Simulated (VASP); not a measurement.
# LiGeN (Immm) in VASP: relaxation of cell and atoms with PBE

Aim: the relaxation of cell and atoms of LiGeN with PBE.

Everything below comes from runs of VASP 6.6.1. Logs are shortened: lines on timing, memory, paths and dates and some standing lists are left out, and cuts for length are marked.

### 1 The cell of the first run

It takes space group Immm (No. 71, orthorhombic). Conventional cell: a = 3.825 Å, b = 3.916 Å, c = 7.618 Å, α = 90.00°, β = 90.00°, γ = 90.00°. Li (site symmetry mmm) has 2 N at 1.96 Å within 2.6 Å. Ge (site symmetry mmm) has 2 N at 1.91 Å within 2.5 Å. Within 2.5 Å of N (site symmetry mmm) lie 2 Ge at 1.91 Å and 2 Li at 1.96 Å.

The cell was generated, and may not be a known phase.

### 2 Relaxation of cell and atoms, PBE

Contents of INCAR:

```
PREC = Accurate
ENCUT = 750
EDIFF = 1E-7
ISMEAR = 0
SIGMA = 0.1
LREAL = False
LASPH = True
NELM = 120
ALGO = Normal
ISIF = 3
LWAVE = False
LCHARG = False
GGA = PE
IBRION = 2
NSW = 100
EDIFFG = -0.01
GGA_COMPAT = False
NELMIN = 4
KPAR = 4
```

Contents of KPOINTS:

```
Automatic mesh
0
Gamma
  16 16 16
```

Contents of POSCAR:

```
LiGeN
1.0
   -1.9122663649      1.9581106974      3.8089672180
    1.9122663649     -1.9581106974      3.8089672180
    1.9122663649      1.9581106974     -3.8089672180
Li Ge N
1 1 1
Direct
    0.0000000000      0.0000000000      0.0000000000
    0.5000000000      0.5000000000      0.0000000000
    0.5000000000      0.0000000000      0.5000000000
```

Potentials or basis: VASP PAW PBE potentials, release 64 (Li_sv, Ge_d, N).

Run with:

```sh
> cat potpaw_PBE.64/Li_sv/POTCAR potpaw_PBE.64/Ge_d/POTCAR potpaw_PBE.64/N/POTCAR > POTCAR
> mpirun -np 4 vasp_std > vasp.out
```

OUTCAR:

```text
PREC = Accurate
   ENCUT = 750
   EDIFF = 1E-7
   ISMEAR = 0
   LREAL = False
   LASPH = True
   NELM = 120
   ISIF = 3
   GGA = PE
   IBRION = 2
   NSW = 100
   EDIFFG = -0.01
   NELMIN = 4

 ion  position               nearest neighbor table
   1  0.000  0.000  0.000-   3 1.96   3 1.96   2 2.74   2 2.74   2 2.74   2 2.74
   2  0.500  0.500  0.000-   3 1.91   3 1.91   1 2.74   1 2.74   1 2.74   1 2.74
   3  0.500  0.000  0.500-   2 1.91   2 1.91   1 1.96   1 1.96

  LATTYP: Found a body centered orthorhombic cell.
 ALAT       =     3.8245327298
 B/A-ratio  =     1.0239738215
 C/A-ratio  =     1.9918601759

  Lattice vectors:

 A1 = (  -1.9122663649,   1.9581106974,   3.8089672180)
 A2 = (   1.9122663649,  -1.9581106974,   3.8089672180)
 A3 = (   1.9122663649,   1.9581106974,  -3.8089672180)

Analysis of symmetry for initial positions (statically):
=====================================================================
 Subroutine PRICEL returns:
 Original cell was already a primitive cell.

 Routine SETGRP: Setting up the symmetry group for a
 body centered orthorhombic supercell.

 Subroutine GETGRP returns: Found  8 space group operations
 (whereof  8 operations were pure point group operations)
 out of a pool of  8 trial point group operations.

The static configuration has the point symmetry D_2h.

Analysis of symmetry for dynamics (positions and initial velocities):
=====================================================================
 Subroutine PRICEL returns:
 Original cell was already a primitive cell.

 Routine SETGRP: Setting up the symmetry group for a
 body centered orthorhombic supercell.

 Subroutine GETGRP returns: Found  8 space group operations
 (whereof  8 operations were pure point group operations)
 out of a pool of  8 trial point group operations.

The dynamic configuration has the point symmetry D_2h.

 Subroutine INISYM returns: Found  8 space group operations
 (whereof  8 operations are pure point group operations),
 and found     1 'primitive' translations

----------------------------------------------------------------------------------------

                                     Primitive cell

  volume of cell :      57.0496

  direct lattice vectors                    reciprocal lattice vectors
    -1.912266365  1.958110697  3.808967218     0.000000000  0.255348179  0.131269179
     1.912266365 -1.958110697  3.808967218     0.261469850  0.000000000  0.131269179
     1.912266365  1.958110697 -3.808967218     0.261469850  0.255348179  0.000000000

  length of vectors
     4.690329564  4.690329564  4.690329564     0.287113723  0.292571495  0.365471168

  position of ions in fractional coordinates (direct lattice)
     0.000000000  0.000000000  0.000000000
     0.500000000  0.500000000  0.000000000
     0.500000000  0.000000000  0.500000000

  ion indices of the primitive-cell ions
   primitive index   ion index
                 1           1
                 2           2
                 3           3

----------------------------------------------------------------------------------------

 KPOINTS: Automatic mesh

Automatic generation of k-mesh.
 Grid dimensions read from file:
 generate k-points for:   16   16   16

 Generating k-lattice:

  Cartesian coordinates                     Fractional coordinates (reciprocal lattice)
     0.000000000  0.015959261  0.008204324     0.062500000 -0.000000000  0.000000000
     0.016341866  0.000000000  0.008204324    -0.000000000  0.062500000  0.000000000
     0.016341866  0.015959261  0.000000000     0.000000000  0.000000000  0.062500000

  Length of vectors
     0.017944608  0.018285718  0.022841948

  Shift w.r.t. Gamma in fractional coordinates (k-lattice)
     0.000000000  0.000000000  0.000000000

 Subroutine IBZKPT returns following result:
 ===========================================

 Found    621 irreducible k-points:

 Following reciprocal coordinates:
            Coordinates               Weight
  0.000000  0.000000  0.000000      1.000000
  0.062500  0.000000  0.000000      4.000000
  0.125000  0.000000  0.000000      4.000000
  0.187500  0.000000 -0.000000      4.000000
  0.250000  0.000000  0.000000      4.000000
  0.312500  0.000000 -0.000000      4.000000
[... 16 lines left out ...]
 -0.187500  0.062500  0.000000      8.000000
 -0.125000  0.062500  0.000000      8.000000
 [... further k-points ...]
   k-points           NKPTS =    621   k-points in BZ     NKDIM =    621   number of bands    NBANDS=     15
   number of dos      NEDOS =    301   number of ions     NIONS =      3
   total plane-waves  NPLWV =  74088
   dimension x,y,z NGX =    42 NGY =   42 NGZ =   42
   dimension x,y,z NGXF=    84 NGYF=   84 NGZF=   84
   ions per type =               1   1   1
   NGX,Y,Z   is equivalent  to a cutoff of  14.89, 14.89, 14.89 a.u.
   NGXF,Y,Z  is equivalent  to a cutoff of  29.77, 29.77, 29.77 a.u.
 SYSTEM =  unknown system
   PREC   = accura    normal or accurate (medium, high low for compatibility)
   ISTART =      0    job   : 0-new  1-cont  2-samecut
   ICHARG =      2    charge: 1-file 2-atom 10-const
   ISPIN  =      1    spin polarized calculation?
   LNONCOLLINEAR =      F non collinear calculations
   LSORBIT =      F    spin-orbit coupling
   LASPH  =      T    aspherical Exc in radial PAW
   ENCUT  =  750.0 eV  55.12 Ry    7.42 a.u.  10.47 10.47 10.47*2*pi/ulx,y,z
   NELM   =    120;   NELMIN=  4; NELMDL= -5     # of ELM steps
   EDIFF  = 0.1E-06   stopping-criterion for ELM
   LREAL  =      F    real-space projection
   EDIFFG = -.1E-01   stopping-criterion for IOM
   NSW    =    100    number of steps for IOM
   IBRION =      2    ionic relax: 0-MD 1-quasi-New 2-CG
   NFREE  =      1    steps in history (QN), initial steepest desc. (CG)
   ISIF   =      3    stress and relaxation
   ISYM   =      2    0-nonsym 1-usesym 2-fastsym
   POTIM  = 0.5000    time-step for ionic-motion
   TEBEG  =    0.0;   TEEND  =   0.0 temperature during run
   PSTRESS=    0.0 pullay stress
   NELECT =      22.0000    total number of electrons
   NUPDOWN=      -1.0000    fix difference up-down
   EMIN   =  10.00;   EMAX   =-10.00  energy-range for DOS
   EFERMI =   0.00;   METHOD = LEGACY
   ISMEAR =     0;   SIGMA  =   0.10  broadening in eV -4-tet -1-fermi 0-gaus
   EFERMI_NEDOS =   21; number of points for ismear=-14 and -15
   IALGO  =     38    algorithm
   IMIX   =      4    mixing-type and parameters
     AMIX     =   0.40;   BMIX     =  1.00
     AMIX_MAG =   1.60;   BMIX_MAG =  1.00
  volume/ion in A,a.u.               =      19.02       128.33
  Fermi-wavevector in a.u.,A,eV,Ry     =   1.191603  2.251802 19.319140  1.419917
  Thomas-Fermi vector in A             =   2.327660
   LORBIT       =      0    0 simple, 1 ext, 2 COOP (PROOUT), +10 PAW based schemes
   GGA     = PE    functional components
   LHFCALC =     F    Hartree Fock is set to
   AEXX    =    0.0000 exact exchange contribution
   IVDW    =     0    specifies the selected vdW correction
   LEPSILON=     F    determine dielectric tensor
   LRPA    =     F    only Hartree local field effects (RPA)
 conjugate gradient relaxation of ions
 non-spin polarized calculation
 Gauss-broadening in eV      SIGMA  =   0.10
  energy-cutoff  :      750.00
  volume of cell :       57.05
 maximum number of plane-waves:      2685
 NGX is ok and might be reduce to    42

--------------------------------------- Ionic step        1  -------------------------------------------

 number of electron      22.0000000 magnetization

 Free energy of the ion-electron system (eV)
  ---------------------------------------------------
  ext. energy  EPLUGINS =         0.00000000
  ---------------------------------------------------
  free energy    TOTEN  =       -13.76419813 eV

  energy without entropy =      -13.76075026  energy(sigma->0) =      -13.76247420

------------------------ aborting loop because EDIFF is reached ----------------------------------------

  FORCE on cell =-STRESS in cart. coord.  units (eV):
  Direction    XX          YY          ZZ          XY          YZ          ZX
  --------------------------------------------------------------------------------------
  -------------------------------------------------------------------------------------
  Total        0.7431395     -0.0587976     -0.0405073      0.0000000      0.0000000      0.0000000
  in kB       20.8702705     -1.6512659     -1.1376035      0.0000000      0.0000000      0.0000000
  external PRESSURE =       6.0271337 kB  Pullay stress =       0.0000000 kB
[... 92 lines left out ...]
  FREE ENERGIE OF THE ION-ELECTRON SYSTEM (eV)
  ---------------------------------------------------
  free  energy   TOTEN  =       -13.7669258076 eV

  energy  without entropy=      -13.7635281571  energy(sigma->0) =      -13.76522698

[... ionic steps 4 to 9 ...]

--------------------------------------- Ionic step       10  -------------------------------------------

 number of electron      22.0000003 magnetization

------------------------ aborting loop because EDIFF is reached ----------------------------------------
[... 69 lines left out ...]
--------------------------------------- Ionic step       12  -------------------------------------------

 number of electron      22.0000005 magnetization

 Free energy of the ion-electron system (eV)
  ---------------------------------------------------
  ext. energy  EPLUGINS =         0.00000000
  ---------------------------------------------------
  free energy    TOTEN  =       -13.76757496 eV

  energy without entropy =      -13.76430750  energy(sigma->0) =      -13.76594123

 E-fermi :   2.3487     XC(G=0):  -8.3352

 val. band max:        2.3440710368   @ k =   0.3750   0.2500  -0.0000
 cond. band min:       2.3490633114   @ k =  -0.0625  -0.4375   0.0625
 fundamental gap:      0.0049922746
 Fermi energy:         2.3487413205

 k-point     1 :       0.0000    0.0000    0.0000
  band No.  band energies     occupation
      1     -43.3356      2.00000
      2     -22.8165      2.00000
      3     -22.7568      2.00000
      4     -22.7288      2.00000
      5     -22.6951      2.00000
      6     -22.6309      2.00000
      7     -12.8623      2.00000
      8      -3.6668      2.00000
      9      -2.7443      2.00000
     10      -1.5054      2.00000
     11      -0.6259      2.00000
     12       5.3815      0.00000
     13       5.7672      0.00000
     14       6.4394      0.00000
[... 401 lines left out ...]
      2     -22.8155      2.00000
      3     -22.7570      2.00000
      4     -22.7273      2.00000
      5     -22.6953      2.00000
      6     -22.6315      2.00000
      7     -12.8429      2.00000
      8      -4.1818      2.00000
      9      -2.2303      2.00000
     10      -1.3633      2.00000
     11      -0.6114      2.00000
     12       5.0235      0.00000
     13       5.3202      0.00000
     14       6.6664      0.00000
     15       8.4249      0.00000

 [... further k-points ...]
[... 5 lines left out ...]
  --------------------------------------------------------------------------------------
  -------------------------------------------------------------------------------------
  Total       -0.0073857      0.0195325     -0.0259941      0.0000000      0.0000000      0.0000000
  in kB       -0.2095091      0.5540744     -0.7373699      0.0000000      0.0000000      0.0000000
  external PRESSURE =      -0.1309348 kB  Pullay stress =       0.0000000 kB
[... 18 lines left out ...]
  FREE ENERGIE OF THE ION-ELECTRON SYSTEM (eV)
  ---------------------------------------------------
  free  energy   TOTEN  =       -13.7675749566 eV

  energy  without entropy=      -13.7643074990  energy(sigma->0) =      -13.76594123

 reached required accuracy - stopping structural energy minimisation
```

Run time: 33 min. Hardware: 4 MPI ranks of Intel Xeon Platinum 8259CL at 2.50GHz (Skylake/Cascade Lake), shared host; peak memory 1.1 GiB.

What came out:

```yaml
Free_energy: -13.7676 eV
Relaxed_volume: 18.83 Å³/atom
Relaxed_cell: a = 4.651 Å, b = 4.651 Å, c = 4.651 Å, α = 131.03°, β = 130.40°, γ = 72.26°
Space_group_after_relaxing_to_0.1_Å: Immm (No. 71)
Energy_gained_by_relaxing: 1.1 meV/atom
Ionic_steps: 12
Pressure_after_relaxing: 0.0 GPa
Band_gap_on_the_k_mesh: zero (bands 11 and 12 overlap by 0.85 eV)
```

The path:
| step | energy change (eV) | largest force (eV/Å) | pressure (GPa) | volume (Å³) |
| --- | --- | --- | --- | --- |
| 1 | 0.0000 | 0.0000 | 0.60 | 57.05 |
| 2 | -0.0017 | 0.0000 | -0.60 | 57.64 |
| 3 | -0.0027 | 0.0000 | -0.15 | 57.41 |
| 4 | -0.0029 | 0.0000 | -0.08 | 57.29 |
| 5 | -0.0029 | 0.0000 | -0.04 | 57.20 |
| 6 | -0.0029 | 0.0000 | 0.05 | 57.02 |
| 7 | -0.0029 | 0.0000 | -0.04 | 57.14 |
| 8 | -0.0029 | 0.0000 | 0.00 | 57.08 |
| 9 | -0.0029 | 0.0000 | -0.02 | 57.12 |
| 10 | -0.0030 | 0.0000 | -0.01 | 57.06 |
| 11 | -0.0031 | 0.0000 | -0.02 | 56.86 |
| 12 | -0.0034 | 0.0000 | -0.01 | 56.48 |

Final structure:
```
CELL_PARAMETERS angstrom
-1.92730 1.95051 3.75615
1.92730 -1.95051 3.75615
1.92730 1.95051 -3.75615
ATOMIC_POSITIONS crystal
Li 0.00000 0.00000 0.00000
Ge 0.50000 0.50000 0.00000
N 0.50000 0.00000 0.50000
```
